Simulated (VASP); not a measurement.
# TiSi in VASP: notebook, part 2 of 2

VASP 6.6.1. Earlier steps stand in the parts before.

### 4 Single point, PBEsol+D4

INCAR

```
ALGO = Normal
DIPOL = 0.5 0.5 0.500
EDIFF = 1E-6
ENCUT = 400
GGA = PS
GGA_COMPAT = F
IDIPOL = 3
ISIF = 2
ISMEAR = 1
IVDW = 13
LASPH = T
LCHARG = F
LDIPOL = T
LREAL = F
LWAVE = F
NBANDS = 24
NELM = 120
NELMDL = -8
PREC = Accurate
SIGMA = 0.05
```

KPOINTS

```
k-points
0
Gamma
  6 6 1
```

POSCAR

```
TiSi
1.0
    2.8002737365      0.0000000000      0.0000000000
    0.4689630455      2.7607257490      0.0000000000
    0.0000000000      0.0000000000     21.6984235000
Ti Si
2 2
Direct
    0.0448360000      0.0448360000      0.3686903797
    0.0448360000      0.0448360000      0.5437698734
    0.5566640000      0.5566640000      0.4562301266
    0.5566640000      0.5566640000      0.6313096203
```

Potentials or basis: VASP PAW PBE potentials, release 64 (Ti_sv, Si).

The run is started by

```console
> cat potpaw_PBE.64/Ti_sv/POTCAR potpaw_PBE.64/Si/POTCAR > POTCAR
> mpirun -np 1 vasp_std > vasp.out
```

OUTCAR:

```text
EDIFF = 1E-6
   ENCUT = 400
   GGA = PS
   ISIF = 2
   ISMEAR = 1
   IVDW = 13
   LASPH = T
   LREAL = F
   NELM = 120
   NELMDL = -8
   PREC = Accurate

 ion  position               nearest neighbor table
   1  0.045  0.045  0.369-   3 2.62   3 2.62   3 2.82   3 2.90
   2  0.045  0.045  0.544-   3 2.62   3 2.62   4 2.62   4 2.62   3 2.82   4 2.82   3 2.90   4 2.90

   3  0.557  0.557  0.456-   2 2.62   2 2.62   1 2.62   1 2.62   2 2.82   1 2.82   2 2.90   1 2.90

   4  0.557  0.557  0.631-   2 2.62   2 2.62   2 2.82   2 2.90

  LATTYP: Found a base centered orthorhombic cell.
 ALAT       =     3.6133940000
 B/A-ratio  =     1.1841946934
 C/A-ratio  =     6.0049979327

  Lattice vectors:

 A1 = (  -0.4689630455,  -2.7607257490,   0.0000000000)
 A2 = (   2.8002737365,   0.0000000000,   0.0000000000)
 A3 = (   0.0000000000,   0.0000000000,  21.6984235000)

Analysis of symmetry for initial positions (statically):
=====================================================================
 Subroutine PRICEL returns:
 Original cell was already a primitive cell.

 Routine SETGRP: Setting up the symmetry group for a
 base centered orthorhombic supercell.

[... 167 lines left out ...]
 Fermi energy:         0.2594981909

 k-point     1 :       0.0000    0.0000    0.0000
  band No.  band energies     occupation
      1     -56.3888      2.00000
      2     -56.0579      2.00000
      3     -32.8746      2.00000
      4     -32.6154      2.00000
      5     -32.4467      2.00000
      6     -32.4126      2.00000
[... 340 lines left out ...]
     23       4.0955      0.00000
     24       4.3158      0.00000

------------------------ aborting loop because EDIFF is reached ----------------------------------------

 vacuum level on the upper side and lower side of the slab       (xc-potential included)         0.108        -0.454

  DFT-D4 for vdW energy calculation

  Edisp (eV):   -0.53176

  FORCE on cell =-STRESS in cart. coord.  units (eV):
  Direction    XX          YY          ZZ          XY          YZ          ZX
  --------------------------------------------------------------------------------------
  -------------------------------------------------------------------------------------
  Total      -5.19596    -4.68997    -1.90011    -1.48936     0.00589     0.00697
  in kB     -49.62776   -44.79490   -18.14839   -14.22522     0.05622     0.06658
  external pressure =      -37.52 kB  Pullay stress =        0.00 kB

 VOLUME and BASIS-vectors are now :
 -----------------------------------------------------------------------------
  energy-cutoff  :      400.00
  volume of cell :      167.75
      direct lattice vectors                 reciprocal lattice vectors
     2.800273736  0.000000000  0.000000000     0.357107945 -0.060661741  0.000000000
     0.468963046  2.760725749  0.000000000     0.000000000  0.362223593  0.000000000
     0.000000000  0.000000000 21.698423500     0.000000000  0.000000000  0.046086297

 POSITION                                       TOTAL-FORCE (eV/Angst)
 -----------------------------------------------------------------------------------
      0.14658      0.12378      8.00000         0.000400      0.000338      0.848155
      0.14658      0.12378     11.79895         0.032104      0.027110     -0.623179
      1.81987      1.53680      9.89947        -0.018489     -0.015613     -0.504893
      1.81987      1.53680     13.69842        -0.014015     -0.011835      0.279916
 -----------------------------------------------------------------------------------
    total drift:                               -0.000376     -0.000318      0.000326

  FREE ENERGIE OF THE ION-ELECTRON SYSTEM (eV)
  ---------------------------------------------------
  free  energy   TOTEN  =       -28.4193390934 eV

  energy  without entropy=      -28.4196125660  energy(sigma->0) =      -28.41943025

 vacuum level on the upper side and lower side of the slab         5.521         4.942
```

OSZICAR:

```text
N       E                     dE             d eps       ncg     rms          rms(c)
DAV:   1     0.258581478781E+03    0.25858E+03   -0.14419E+04   736   0.102E+03
DAV:   2     0.130687810731E+01   -0.25727E+03   -0.24735E+03   720   0.331E+02
DAV:   3    -0.277597524913E+02   -0.29067E+02   -0.28191E+02  1152   0.960E+01
DAV:   4    -0.318239978259E+02   -0.40642E+01   -0.40310E+01   880   0.305E+01
[... 22 lines left out ...]
DAV:  27    -0.278875658229E+02   -0.95232E-05   -0.82510E-07   520   0.389E-03    0.235E-03
DAV:  28    -0.278875709379E+02   -0.51150E-05   -0.10892E-07   440   0.210E-03    0.140E-03
DAV:  29    -0.278875768897E+02   -0.59518E-05   -0.22773E-07   464   0.204E-03    0.602E-04
DAV:  30    -0.278875780873E+02   -0.11976E-05   -0.61631E-08   424   0.156E-03    0.303E-04
DAV:  31    -0.278875784377E+02   -0.35035E-06   -0.19724E-08   384   0.722E-04
   1 F= -.28419339E+02 E0= -.28419430E+02  d E =0.273473E-03
```

stdout:

```text
POSCAR found type information on POSCAR TiSi
 POSCAR found :  2 types and       4 ions
 scaLAPACK will be used
 -----------------------------------------------------------------------------
|                                                                             |
|                                                                             |
|     You enforced a specific xc type in the INCAR file but a different       |
|     I HOPE YOU KNOW WHAT YOU ARE DOING!                                     |
|                                                                             |
 -----------------------------------------------------------------------------

 LDA part: xc-table for (Slater+PW92), standard interpolation
 POSCAR, INCAR and KPOINTS ok, starting setup
 FFT: planning ... GRIDC
 FFT: planning ... GRID_SOFT
 FFT: planning ... GRID
 WAVECAR not read
 entering main loop
```

It took 46 s on 1 thread of Intel Xeon 8481C, shared host; peak memory 0.21 GiB.

Results:

```
Free energy                : -28.4193 eV
Largest force              : 0.848 eV/Å
Band gap on the k mesh     : zero (bands 16 and 17 overlap by 0.22 eV)
Dispersion energy per atom : -0.133 eV
```

Forces on the atoms (eV/Å):
```
Ti   0.000  0.000  0.848
Ti   0.032  0.027 -0.623
Si  -0.018 -0.016 -0.505
Si  -0.014 -0.012  0.280
```

Levels at points of the mesh, in eV from the Fermi level:
```csv
k point,band 12,band 13,band 14,band 15,band 16,band 17,band 18,band 19,band 20,band 21
"(0.00, 0.00, 0.00)",-3.20,-0.90,-0.86,-0.70,-0.02,0.36,1.03,1.73,1.99,2.32
"(0.50, 0.00, 0.00)",-4.33,-2.59,-1.19,-0.75,-0.50,0.20,1.57,1.89,1.96,2.07
"(0.50, 0.50, 0.00)",-3.19,-2.65,-1.77,-1.22,-0.76,-0.14,0.99,1.53,1.64,2.11
```

Caveat: the k points lie up to 0.38 Å⁻¹ apart; the PAW data sets were made with another functional, which shifts forces and pressure a little.

### 5 Summary

```csv
cell,gap on the mesh (eV),largest force (eV/Å)
"a = 2.800, b = 2.800, c = 25.497 Å, angles 90.0, 90.0, 80.4°, 6 atoms, atomic positions A",none,0.74
"a = 2.800, b = 2.800, c = 17.899 Å, angles 90.0, 90.0, 80.4°, 2 atoms, atomic positions B",0.07,0.28
"a = 2.800, b = 2.800, c = 21.698 Å, angles 90.0, 90.0, 80.4°, 4 atoms, atomic positions C",none,0.85
```

Alike in all rows: task single point; level PBEsol+D4; potentials or basis VASP PAW PBE potentials, release 64 (Ti_sv, Si); no spin polarisation; k mesh 6 × 6 × 1; cutoff (eV) 400; smearing methfessel-paxton 0.05 eV.

Caveats: some runs use coarse meshes; the PAW data sets were made with another functional, which shifts forces and pressure a little.

Absolute energies hang on the potentials; compare differences alone.
